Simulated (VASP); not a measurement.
# CuI (F-43m) in VASP: notebook

The runs below take CuI through relaxation of cell and atoms, single point, with r2SCAN.

All numbers are computed with VASP 6.6.1; they aren't measurements. Logs are shortened: lines on timing, memory, paths and dates and some standing lists are left out, and cuts for length are marked.

### Step 1. The cell of the first run

It takes space group F-43m (No. 216, cubic). The conventional cell has a = 6.063 Å, b = 6.063 Å, c = 6.063 Å, α = 90.00°, β = 90.00°, γ = 90.00°. Within 3.5 Å of Cu (site symmetry -43m) lie 4 I at 2.63 Å. I (site symmetry -43m) has 4 Cu at 2.63 Å within 3.5 Å.

### Step 2. Relaxation of cell and atoms, r2SCAN, target pressure 4 GPa, at which the enthalpy is minimised

Input file POSCAR:

```
CuI
1.0
    0.0000000000      3.0315000000      3.0315000000
    3.0315000000      0.0000000000      3.0315000000
    3.0315000000      3.0315000000      0.0000000000
Cu I
1 1
Direct
    0.2500000000      0.2500000000      0.2500000000
    0.0000000000      0.0000000000      0.0000000000
```

Input file INCAR.step1:

```
ALGO     = Normal         # electronic algorithm
EDIFF    = 1E-5           # SCF threshold, eV
EDIFFG   = -0.005         # ionic threshold
ENCUT    = 660            # plane-wave cutoff, eV
GGA      = PE             # functional
GGA_COMPAT= F            
IBRION   = 2              # ionic algorithm
ISIF     = 3              # what is computed and relaxed
ISMEAR   = 0              # smearing method
LASPH    = T              # aspherical terms in the spheres
LCHARG   = F              # write CHGCAR
LREAL    = F              # projectors in reciprocal space
LWAVE    = T              # write WAVECAR
NELM     = 120            # most SCF steps
NELMIN   = 4            
NSW      = 100            # ionic steps
PREC     = Accurate       # precision mode
SIGMA    = 0.01           # smearing width, eV
```

Input file INCAR.step2:

```
ALGO     = Normal         # electronic algorithm
EDIFF    = 1E-7           # SCF threshold, eV
EDIFFG   = -0.05          # ionic threshold
ENCUT    = 660            # plane-wave cutoff, eV
GGA_COMPAT= F            
IBRION   = 2              # ionic algorithm
ISIF     = 3              # what is computed and relaxed
ISMEAR   = 0              # smearing method
ISTART   = 1            
LASPH    = T              # aspherical terms in the spheres
LCHARG   = F              # write CHGCAR
LMIXTAU  = T            
LREAL    = F              # projectors in reciprocal space
LWAVE    = F              # write WAVECAR
METAGGA  = R2SCAN         # meta-GGA
NELM     = 120            # most SCF steps
NELMIN   = 4            
NSW      = 80             # ionic steps
PREC     = Accurate       # precision mode
PSTRESS  = 40.0         
SIGMA    = 0.01           # smearing width, eV
```

Input file KPOINTS:

```
k-points
0
Gamma
  6 6 6
```

Potentials or basis: VASP PAW PBE potentials, release 64 (Cu, I).

On the command line:

```sh
> cat potpaw_PBE.64/Cu/POTCAR potpaw_PBE.64/I/POTCAR > POTCAR
> cp INCAR.step1 INCAR
> mpirun -np 1 vasp_std > vasp.out
> cp INCAR.step2 INCAR
> mpirun -np 1 vasp_std > vasp.out
```

OUTCAR:

```text
EDIFF = 1E-7
   EDIFFG = -0.05
   ENCUT = 660
   IBRION = 2
   ISIF = 3
   ISMEAR = 0
   ISTART = 1
   LASPH = T
   LREAL = F
   METAGGA = R2SCAN
   NELM = 120
   NELMIN = 4
   NSW = 80
   PREC = Accurate
   PSTRESS = 40.0

 ion  position               nearest neighbor table
   1  0.250  0.250  0.250-   2 2.63   2 2.63   2 2.63   2 2.63
   2  0.000  0.000  0.000-   1 2.63   1 2.63   1 2.63   1 2.63

  LATTYP: Found a face centered cubic cell.
 ALAT       =     6.0630000000

  Lattice vectors:

 A1 = (   0.0000000000,   3.0315000000,   3.0315000000)
 A2 = (   3.0315000000,   0.0000000000,   3.0315000000)
 A3 = (   3.0315000000,   3.0315000000,   0.0000000000)

Analysis of symmetry for initial positions (statically):
=====================================================================
 Subroutine PRICEL returns:
 Original cell was already a primitive cell.

 Routine SETGRP: Setting up the symmetry group for a
 face centered cubic supercell.

 Subroutine GETGRP returns: Found 24 space group operations
 (whereof 24 operations were pure point group operations)
 out of a pool of 48 trial point group operations.

The static configuration has the point symmetry T_d .

Analysis of symmetry for dynamics (positions and initial velocities):
=====================================================================
 Subroutine PRICEL returns:
 Original cell was already a primitive cell.

 Routine SETGRP: Setting up the symmetry group for a
 face centered cubic supercell.

 Subroutine GETGRP returns: Found 24 space group operations
 (whereof 24 operations were pure point group operations)
 out of a pool of 48 trial point group operations.

The dynamic configuration has the point symmetry T_d .

 Subroutine INISYM returns: Found 24 space group operations
 (whereof 24 operations are pure point group operations),
 and found     1 'primitive' translations

----------------------------------------------------------------------------------------

                                     Primitive cell

  volume of cell :      55.7189

  direct lattice vectors                    reciprocal lattice vectors
     0.000000000  3.031500000  3.031500000    -0.164934851  0.164934851  0.164934851
     3.031500000  0.000000000  3.031500000     0.164934851 -0.164934851  0.164934851
     3.031500000  3.031500000  0.000000000     0.164934851  0.164934851 -0.164934851

  length of vectors
     4.287188414  4.287188414  4.287188414     0.285675541  0.285675541  0.285675541

  position of ions in fractional coordinates (direct lattice)
     0.250000000  0.250000000  0.250000000
     0.000000000  0.000000000  0.000000000

  ion indices of the primitive-cell ions
   primitive index   ion index
                 1           1
                 2           2

----------------------------------------------------------------------------------------

 KPOINTS: k-points

Automatic generation of k-mesh.
 Grid dimensions read from file:
 generate k-points for:    6    6    6

 Generating k-lattice:

  Cartesian coordinates                     Fractional coordinates (reciprocal lattice)
    -0.027489142  0.027489142  0.027489142     0.166666667  0.000000000  0.000000000
     0.027489142 -0.027489142  0.027489142     0.000000000  0.166666667  0.000000000
     0.027489142  0.027489142 -0.027489142     0.000000000  0.000000000  0.166666667

  Length of vectors
     0.047612590  0.047612590  0.047612590

  Shift w.r.t. Gamma in fractional coordinates (k-lattice)
     0.000000000  0.000000000  0.000000000

 Subroutine IBZKPT returns following result:
 ===========================================

 Found     16 irreducible k-points:

 Following reciprocal coordinates:
            Coordinates               Weight
  0.000000  0.000000  0.000000      1.000000
  0.166667  0.000000  0.000000      8.000000
  0.333333  0.000000  0.000000      8.000000
  0.500000  0.000000  0.000000      4.000000
  0.166667  0.166667  0.000000      6.000000
  0.333333  0.166667  0.000000     24.000000
[... 8 lines left out ...]
 -0.333333  0.333333  0.166667     24.000000
 -0.333333  0.500000  0.166667     12.000000
   k-points           NKPTS =     16   k-points in BZ     NKDIM =     16   number of bands    NBANDS=     13
   number of dos      NEDOS =    301   number of ions     NIONS =      2
   total plane-waves  NPLWV =  46656
   dimension x,y,z NGX =    36 NGY =   36 NGZ =   36
   dimension x,y,z NGXF=    72 NGYF=   72 NGZF=   72
   ions per type =               1   1
   NGX,Y,Z   is equivalent  to a cutoff of  13.96, 13.96, 13.96 a.u.
   NGXF,Y,Z  is equivalent  to a cutoff of  27.92, 27.92, 27.92 a.u.
 SYSTEM =  unknown system
   PREC   = accura    normal or accurate (medium, high low for compatibility)
   ISTART =      1    job   : 0-new  1-cont  2-samecut
   ICHARG =      0    charge: 1-file 2-atom 10-const
   ISPIN  =      1    spin polarized calculation?
   LNONCOLLINEAR =      F non collinear calculations
   LSORBIT =      F    spin-orbit coupling
   LASPH  =      T    aspherical Exc in radial PAW
   ENCUT  =  660.0 eV  48.51 Ry    6.96 a.u.   8.98  8.98  8.98*2*pi/ulx,y,z
   NELM   =    120;   NELMIN=  4; NELMDL=  0     # of ELM steps
   EDIFF  = 0.1E-06   stopping-criterion for ELM
   LREAL  =      F    real-space projection
   EDIFFG = -.5E-01   stopping-criterion for IOM
   NSW    =     80    number of steps for IOM
   IBRION =      2    ionic relax: 0-MD 1-quasi-New 2-CG
   NFREE  =      1    steps in history (QN), initial steepest desc. (CG)
   ISIF   =      3    stress and relaxation
   ISYM   =      2    0-nonsym 1-usesym 2-fastsym
   POTIM  = 0.5000    time-step for ionic-motion
   TEBEG  =    0.0;   TEEND  =   0.0 temperature during run
   PSTRESS=   40.0 pullay stress
   NELECT =      18.0000    total number of electrons
   NUPDOWN=      -1.0000    fix difference up-down
   EMIN   =  10.00;   EMAX   =-10.00  energy-range for DOS
   EFERMI =   0.00;   METHOD = LEGACY
   ISMEAR =     0;   SIGMA  =   0.01  broadening in eV -4-tet -1-fermi 0-gaus
   EFERMI_NEDOS =   21; number of points for ismear=-14 and -15
   IALGO  =     38    algorithm
   IMIX   =      4    mixing-type and parameters
     AMIX     =   0.40;   BMIX     =  1.00
     AMIX_MAG =   1.60;   BMIX_MAG =  1.00
  volume/ion in A,a.u.               =      27.86       188.00
  Fermi-wavevector in a.u.,A,eV,Ry     =   1.123306  2.122741 17.168055  1.261816
  Thomas-Fermi vector in A             =   2.259971
   LORBIT       =      0    0 simple, 1 ext, 2 COOP (PROOUT), +10 PAW based schemes
   METAGGA = R2SCAN    functional components
   LHFCALC =     F    Hartree Fock is set to
   AEXX    =    0.0000 exact exchange contribution
   IVDW    =     0    specifies the selected vdW correction
   LEPSILON=     F    determine dielectric tensor
   LRPA    =     F    only Hartree local field effects (RPA)
 conjugate gradient relaxation of ions
 non-spin polarized calculation
 Gauss-broadening in eV      SIGMA  =   0.01
  energy-cutoff  :      660.00
  volume of cell :       55.72
 maximum number of plane-waves:      2168
   NGX = 17   NGY = 17   NGZ = 17

--------------------------------------- Ionic step        1  -------------------------------------------

 number of electron      18.0000006 magnetization

 Free energy of the ion-electron system (eV)
  ---------------------------------------------------
  ext. energy  EPLUGINS =         0.00000000
  ---------------------------------------------------
  free energy    TOTEN  =       -35.79338276 eV

  energy without entropy =      -35.79338276  energy(sigma->0) =      -35.79338276

 E-fermi :   4.3253     XC(G=0):  -9.4491

 val. band max:        4.2592726438   @ k =   0.0000   0.0000   0.0000
 cond. band min:       5.8737591715   @ k =   0.0000   0.0000   0.0000
 fundamental gap:      1.6144865276
 Fermi energy:         4.3252788653

 k-point     1 :       0.0000    0.0000    0.0000
  band No.  band energies     occupation
      1     -10.2643      2.00000
      2       0.4597      2.00000
      3       0.4597      2.00000
      4       0.4597      2.00000
      5       2.4260      2.00000
      6       2.4260      2.00000
      7       4.2593      2.00000
      8       4.2593      2.00000
      9       4.2593      2.00000
     10       5.8738      0.00000
     11       9.5034      0.00000
     12       9.5034      0.00000
     13       9.5034      0.00000
[... 568 lines left out ...]
  FREE ENERGIE OF THE ION-ELECTRON SYSTEM (eV)
  ---------------------------------------------------
  free  energy   TOTEN  =       -35.7051323085 eV

  energy  without entropy=      -35.7051323085  energy(sigma->0) =      -35.70513231

  enthalpy is  TOTEN    =       -34.4776027016 eV   P V=        1.2275296069

--------------------------------------- Ionic step        3  -------------------------------------------

 number of electron      18.0000002 magnetization

 Free energy of the ion-electron system (eV)
  ---------------------------------------------------
  ext. energy  EPLUGINS =         0.00000000
  ---------------------------------------------------
  free energy    TOTEN  =       -35.75077278 eV

  energy without entropy =      -35.75077278  energy(sigma->0) =      -35.75077278

 E-fermi :   5.3966     XC(G=0):  -9.9288

 val. band max:        5.3537998694   @ k =   0.0000   0.0000   0.0000
 cond. band min:       7.2703282215   @ k =   0.0000   0.0000   0.0000
 fundamental gap:      1.9165283521
 Fermi energy:         5.3965730838

 k-point     1 :       0.0000    0.0000    0.0000
  band No.  band energies     occupation
      1      -9.7301      2.00000
      2       1.0820      2.00000
      3       1.0820      2.00000
      4       1.0820      2.00000
      5       3.0796      2.00000
      6       3.0796      2.00000
      7       5.3538      2.00000
      8       5.3538      2.00000
      9       5.3538      2.00000
     10       7.2703      0.00000
     11      10.4709      0.00000
     12      10.4709      0.00000
     13      10.4709      0.00000
[... 260 lines left out ...]
 POSITION                                       TOTAL-FORCE (eV/Angst)
 -----------------------------------------------------------------------------------
      1.46818      1.46818      1.46818         0.000000      0.000000      0.000000
      0.00000      0.00000      0.00000        -0.000000     -0.000000     -0.000000
 -----------------------------------------------------------------------------------
    total drift:                               -0.000000     -0.000000     -0.000000

  FREE ENERGIE OF THE ION-ELECTRON SYSTEM (eV)
  ---------------------------------------------------
  free  energy   TOTEN  =       -35.7507727800 eV

  energy  without entropy=      -35.7507727800  energy(sigma->0) =      -35.75077278

  enthalpy is  TOTEN    =       -34.4865893162 eV   P V=        1.2641834638

 reached required accuracy - stopping structural energy minimisation
```

It took 4.7 min on 1 thread of Intel Xeon (Emerald Rapids), shared host; peak memory 0.24 GiB.

Results:

```
Free energy                                                : -35.7508 eV
Relaxed volume                                             : 25.32 Å³/atom
Relaxed cell                                               : a = 4.153 Å, b = 4.153 Å, c = 4.153 Å, α = 60.00°, β = 60.00°, γ = 60.00°
Space group after relaxing (to 0.1 Å)                      : F-43m (No. 216)
Energy change on relaxing (the run minimises the enthalpy) : +21.3 meV/atom
Ionic steps                                                : 3
Pressure after relaxing                                    : 4.0 GPa
Band gap on the k mesh                                     : 1.92 eV
```

The path:
```csv
step,energy change (eV),largest force (eV/Å),pressure (GPa),volume (Å³)
1,0.0000,0.0000,-0.87,55.72
2,0.0883,0.0000,6.01,49.17
3,0.0426,0.0000,3.99,50.64
```

Final structure:
```
CELL_PARAMETERS angstrom
0.00000 2.93637 2.93637
2.93637 0.00000 2.93637
2.93637 2.93637 0.00000
ATOMIC_POSITIONS crystal
Cu 0.25000 0.25000 0.25000
I 0.00000 0.00000 0.00000
```

Levels at points of the mesh, in eV from the valence-band top:
```tsv
k point	band 6	band 7	band 8	band 9	band 10	band 11	band 12	band 13
(0.00, 0.00, 0.00)	-2.27	0.00	0.00	0.00	1.92	5.12	5.12	5.12
(0.50, 0.00, 0.00)	-2.24	-2.20	-0.88	-0.88	2.63	5.66	5.66	7.86
(0.50, 0.50, 0.00)	-2.18	-2.17	-1.87	-1.87	2.75	3.10	10.56	10.93
```

Caveat: the cell is relaxed towards a set pressure, so the run minimises the enthalpy, not the energy; the PAW data sets were made with another functional, which shifts forces and pressure a little; spin-orbit coupling is left out, which moves the levels of the heavy elements.

[end of part 1 of 2]
